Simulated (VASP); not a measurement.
# Ga16CuN16 (a cell with a defect) in VASP: a series of runs, part 2 of 2

VASP 6.6.1.

## (3) Single point, r2SCAN

The input, POSCAR:

```
Ga16CuN16
1.0
    6.4372426918      0.0000000000      0.0000000000
   -3.2186213459      5.5748157015      0.0000000000
    0.0000000000      0.0000000000     10.4870679887
Ga N Cu
16 16 1
Direct
    0.3408187738      0.1695224697      0.2498104110
    0.1710596356      0.3374765476      0.5017738343
    0.3354286107      0.1646084557      0.7471957203
    0.1563804401      0.3219865630      0.9904257980
    0.3328350141      0.6681818314      0.2579474917
    0.1691792354      0.8357104939      0.5014662820
    0.3396851607      0.6668000418      0.7447125163
    0.1579459187      0.8320985422      0.9918694752
    0.8321048459      0.1884026472      0.2654589356
    0.6606372282      0.3335296446      0.5014662150
    0.8333238770      0.1658051694      0.7339849933
    0.6707371920      0.3341070793      0.9885991564
    0.8302568128      0.6502850775      0.2600405303
    0.6661524082      0.8348060090      0.4814212913
    0.8354437649      0.6611765150      0.7353891233
    0.6757248599      0.8361661647      0.9764583744
    0.3322044858      0.1666209561      0.4363065077
    0.1745015090      0.3435947443      0.1955684301
    0.3407125063      0.1678165371      0.9313343271
    0.1723997289      0.3324936046      0.6861120368
    0.3228517040      0.6633834061      0.4465226729
    0.1709394194      0.8300369665      0.1898820895
    0.3315499933      0.6629167225      0.9334813524
    0.1733249423      0.8353766413      0.6857921121
    0.8401425018      0.1833949632      0.4492018896
    0.6675114522      0.3347936568      0.1832334044
    0.8318203710      0.1790904682      0.9150071955
    0.6596508834      0.3275418601      0.6815206217
    0.8402202247      0.6607624984      0.4451805952
    0.6677570670      0.8375591744      0.2608595939
    0.8353413599      0.6507710770      0.9162916006
    0.6693346941      0.8307869943      0.6779448219
   -0.0580816519     -0.0178196666      0.1308105043
```

The input, INCAR.step1:

```
  PREC = Accurate
  ENCUT = 580
  ISMEAR = -1
  SIGMA = 0.01
  LREAL = Auto
  LASPH = T
  NELM = 120
  NBANDS = 172
  NELECT = 300.0
  GGA = PE
  ALGO = Normal
  EDIFF = 1E-5
  LWAVE = T
  LCHARG = F
  GGA_COMPAT = F
```

The input, INCAR.step2:

```
  PREC = Accurate
  ENCUT = 580
  EDIFF = 1E-6
  ISMEAR = -1
  SIGMA = 0.01
  LREAL = Auto
  LASPH = T
  NELM = 120
  ALGO = Normal
  ISIF = 2
  LWAVE = F
  LCHARG = F
  METAGGA = R2SCAN
  LMIXTAU = T
  NBANDS = 172
  NELECT = 300.0
  ISTART = 1
  GGA_COMPAT = F
```

The input, KPOINTS:

```
Automatic mesh
0
Gamma
  1 1 1
  0.25 0.25 0.25
```

Potentials or basis: VASP PAW PBE potentials, release 64 (Ga_d, N, Cu).

Launch:

```sh
$ cat potpaw_PBE.64/Ga_d/POTCAR potpaw_PBE.64/N/POTCAR potpaw_PBE.64/Cu/POTCAR > POTCAR
$ cp INCAR.step1 INCAR
$ mpirun -np 1 vasp_std > vasp.out
$ cp INCAR.step2 INCAR
$ mpirun -np 1 vasp_std > vasp.out
```

OUTCAR:

```text
PREC = Accurate
   ENCUT = 580
   EDIFF = 1E-6
   ISMEAR = -1
   LREAL = Auto
   LASPH = T
   NELM = 120
   ISIF = 2
   METAGGA = R2SCAN
   NELECT = 300.0
   ISTART = 1

 ion  position               nearest neighbor table
   1  0.341  0.170  0.250-  26 1.95  17 1.96  18 1.98  22 1.99  33 2.55
   2  0.171  0.337  0.502-  21 1.91  25 1.93  20 1.93  17 1.97
   3  0.335  0.165  0.747-  19 1.93  28 1.93  24 1.95  20 1.95
   4  0.156  0.322  0.990-  27 1.98  19 1.99  23 1.99  18 2.16  33 2.42
   5  0.333  0.668  0.258-  30 1.87  18 1.92  22 1.94  21 1.98
   6  0.169  0.836  0.501-  21 1.91  29 1.93  24 1.93  17 1.97
   7  0.340  0.667  0.745-  20 1.96  32 1.97  24 1.97  23 1.98
   8  0.158  0.832  0.992-  31 1.97  19 1.98  23 2.01  22 2.08  33 2.52
   9  0.832  0.188  0.265-  25 1.93  26 1.94  30 1.96  18 2.05  33 2.28
  10  0.661  0.334  0.501-  28 1.89  25 1.92  29 1.92  17 1.95
  11  0.833  0.166  0.734-  27 1.90  28 1.95  20 1.96  32 1.96
  12  0.671  0.334  0.989-  31 1.92  27 1.92  19 1.94  26 2.04
  13  0.830  0.650  0.260-  26 1.93  29 1.94  30 1.95  22 2.04  33 2.32
  14  0.666  0.835  0.481-  21 1.95  25 1.97  29 1.98  32 2.06  30 2.31
  15  0.835  0.661  0.735-  31 1.90  28 1.94  24 1.95  32 1.97
  16  0.676  0.836  0.976-  23 1.97  27 2.02  31 2.03  33 2.20
  17  0.332  0.167  0.436-  10 1.95   1 1.96   6 1.97   2 1.97
  18  0.175  0.344  0.196-   5 1.92   1 1.98   9 2.05  33 2.15   4 2.16
  19  0.341  0.168  0.931-   3 1.93  12 1.94   8 1.98   4 1.99
  20  0.172  0.332  0.686-   2 1.93   3 1.95  11 1.96   7 1.96
  21  0.323  0.663  0.447-   6 1.91   2 1.91  14 1.95   5 1.98
  22  0.171  0.830  0.190-   5 1.94   1 1.99  13 2.04   8 2.08  33 2.23
  23  0.332  0.663  0.933-  16 1.97   7 1.98   4 1.99   8 2.01
  24  0.173  0.835  0.686-   6 1.93   3 1.95  15 1.95   7 1.97
  25  0.840  0.183  0.449-  10 1.92   2 1.93   9 1.93  14 1.97
  26  0.668  0.335  0.183-  13 1.93   9 1.94   1 1.95  12 2.04
  27  0.832  0.179  0.915-  11 1.90  12 1.92   4 1.98  16 2.02
  28  0.660  0.328  0.682-  10 1.89   3 1.93  15 1.94  11 1.95
  29  0.840  0.661  0.445-  10 1.92   6 1.93  13 1.94  14 1.98
  30  0.668  0.838  0.261-   5 1.87  13 1.95   9 1.96  33 2.05  14 2.31
[... 209 lines left out ...]
   METAGGA = R2SCAN    functional components
   LHFCALC =     F    Hartree Fock is set to
   AEXX    =    0.0000 exact exchange contribution
   IVDW    =     0    specifies the selected vdW correction
   LEPSILON=     F    determine dielectric tensor
   LRPA    =     F    only Hartree local field effects (RPA)
 non-spin polarized calculation
  energy-cutoff  :      580.00
  volume of cell :      376.34
 maximum number of plane-waves:     11932
 NGX is ok and might be reduce to    54
   NGX = 25   NGY = 25   NGZ = 41

 number of electron     300.0000017 magnetization

 Free energy of the ion-electron system (eV)
  ---------------------------------------------------
  ext. energy  EPLUGINS =         0.00000000
  ---------------------------------------------------
  free energy    TOTEN  =      -350.46064661 eV

  energy without entropy =     -350.46064661  energy(sigma->0) =     -350.46064661

 E-fermi :   8.0909     XC(G=0): -12.7364

 val. band max:        7.8600579297   @ k =  -0.2500   0.5000   0.2500
 cond. band min:       9.1730650464   @ k =   0.2500   0.2500   0.2500
 fundamental gap:      1.3130071167
 Fermi energy:         8.0908700920

 k-point     1 :       0.2500    0.2500    0.2500
  band No.  band energies     occupation
      1     -11.4102      2.00000
      2     -11.1375      2.00000
      3     -11.0580      2.00000
      4     -11.0176      2.00000
      5     -10.9102      2.00000
      6     -10.8355      2.00000
[... 979 lines left out ...]
    161      11.5130      0.00000
    162      11.6154      0.00000
 [bands above 162 left out]

------------------------ aborting loop because EDIFF is reached ----------------------------------------

  FORCE on cell =-STRESS in cart. coord.  units (eV):
  Direction    XX          YY          ZZ          XY          YZ          ZX
  --------------------------------------------------------------------------------------
  -------------------------------------------------------------------------------------
  Total       10.1838579     11.2380084     34.6268491     -1.4928290      0.1486535     -0.5063379
  in kB       43.3549242     47.8426749    147.4141169     -6.3553018      0.6328507     -2.1555918
  external PRESSURE =      79.5372387 kB  Pullay stress =       0.0000000 kB

 VOLUME and BASIS-vectors are now :
 -----------------------------------------------------------------------------
  energy-cutoff  :      580.00
  volume of cell :      376.34
      direct lattice vectors                 reciprocal lattice vectors
     6.437242692  0.000000000  0.000000000     0.155346015  0.089689064  0.000000000
    -3.218621346  5.574815702  0.000000000     0.000000000  0.179378127  0.000000000
     0.000000000  0.000000000 10.487067989     0.000000000  0.000000000  0.095355537

 POSITION                                       TOTAL-FORCE (eV/Angst)
 -----------------------------------------------------------------------------------
      1.64830      0.94506      2.61978        -0.008798      0.028087      0.007409
      0.01494      1.88137      5.26214         0.000030     -0.009084      0.009388
      1.62942      0.91766      7.83589        -0.060501      0.061430      0.017852
     -0.02969      1.79502     10.38666         0.040938     -0.041942     -0.038101
     -0.00808      3.72499      2.70511         0.085797      0.075042      0.003338
     -1.60079      4.65893      5.25891         0.040632     -0.081986      0.024887
[... 25 lines left out ...]
      1.63468      4.63148      7.10965        -0.037273     -0.002502     -0.012527
      2.90209      5.47547      1.37182        -0.037500     -0.143250     -0.058859
 -----------------------------------------------------------------------------------
    total drift:                               -0.010714      0.000099     -0.010554

  FREE ENERGIE OF THE ION-ELECTRON SYSTEM (eV)
  ---------------------------------------------------
  free  energy   TOTEN  =      -350.4606466081 eV

  energy  without entropy=     -350.4606466080  energy(sigma->0) =     -350.46064661
```

OSZICAR.step1:

```text
N       E                     dE             d eps       ncg     rms          rms(c)
DAV:   1     0.570965457271E+04    0.57097E+04   -0.11979E+05  2144   0.349E+03
DAV:   2     0.136212928404E+04   -0.43475E+04   -0.41253E+04  2064   0.104E+03
DAV:   3     0.330453476275E+02   -0.13291E+04   -0.12601E+04  2440   0.355E+02
[... 10 lines left out ...]
DAV:  14    -0.187480856125E+03    0.18146E-03   -0.61430E-03  2904   0.670E-01    0.966E-02
DAV:  15    -0.187481021261E+03   -0.16514E-03   -0.42894E-03  3008   0.477E-01    0.421E-02
DAV:  16    -0.187481070483E+03   -0.49222E-04   -0.64060E-04  3008   0.248E-01    0.352E-02
DAV:  17    -0.187481085672E+03   -0.15189E-04   -0.21271E-04  2528   0.163E-01    0.293E-02
DAV:  18    -0.187481094799E+03   -0.91274E-05   -0.18507E-04  2192   0.105E-01    0.207E-02
DAV:  19    -0.187481089207E+03    0.55923E-05   -0.36848E-05  1816   0.116E-01
   1 F= -.18748109E+03 E0= -.18748109E+03  d E =-.250869E-11
```

Wall time 54 min (1 thread of Intel Xeon Platinum 8488C (Sapphire Rapids), shared host); peak memory 0.77 GiB.

What came out:

| Property | Result |
| --- | --- |
| Free energy | -350.4606 eV |
| Largest force | 0.287 eV/Å |

Forces on the atoms (eV/Å):
```
Ga  -0.009  0.028  0.007
Ga   0.000 -0.009  0.009
Ga  -0.061  0.061  0.018
Ga   0.041 -0.042 -0.038
Ga   0.086  0.075  0.003
Ga   0.041 -0.082  0.025
Ga  -0.044 -0.003 -0.025
Ga  -0.022  0.005 -0.037
Ga  -0.035 -0.143 -0.004
Ga   0.083  0.010  0.031
Ga  -0.061  0.056  0.082
Ga   0.056 -0.029 -0.096
Ga  -0.149  0.134  0.047
Ga   0.110 -0.030 -0.077
Ga  -0.096  0.025  0.072
Ga   0.272  0.058  0.069
N    0.019  0.023  0.021
N   -0.066 -0.139 -0.149
N   -0.020  0.038  0.055
N    0.038  0.006 -0.037
N   -0.040 -0.057 -0.099
N    0.036  0.067  0.171
N   -0.032  0.034 -0.003
N   -0.020 -0.039 -0.011
N    0.025  0.023 -0.077
N   -0.003  0.007  0.230
N   -0.036  0.018 -0.205
N    0.008  0.053 -0.033
N    0.044 -0.035  0.078
N   -0.022  0.023  0.131
N   -0.069  0.009 -0.089
N   -0.037 -0.003 -0.013
Cu  -0.037 -0.143 -0.059
```

Levels at points of the mesh, in eV from the Fermi level:
```csv
k point,band 147,band 148,band 149,band 150,band 151,band 152,band 153,band 154
"(0.25, 0.25, 0.25)",-3.30,-3.17,-2.79,-0.31,1.08,1.70,1.99,2.31
```

Caveat: the k points lie up to 0.56 Å⁻¹ apart; the cell carries a net charge on a neutralising background, which shifts energy and pressure; the cell is charged against a uniform background, so pressure and absolute levels hang on convention; the PAW data sets were made with another functional, which shifts forces and pressure a little.
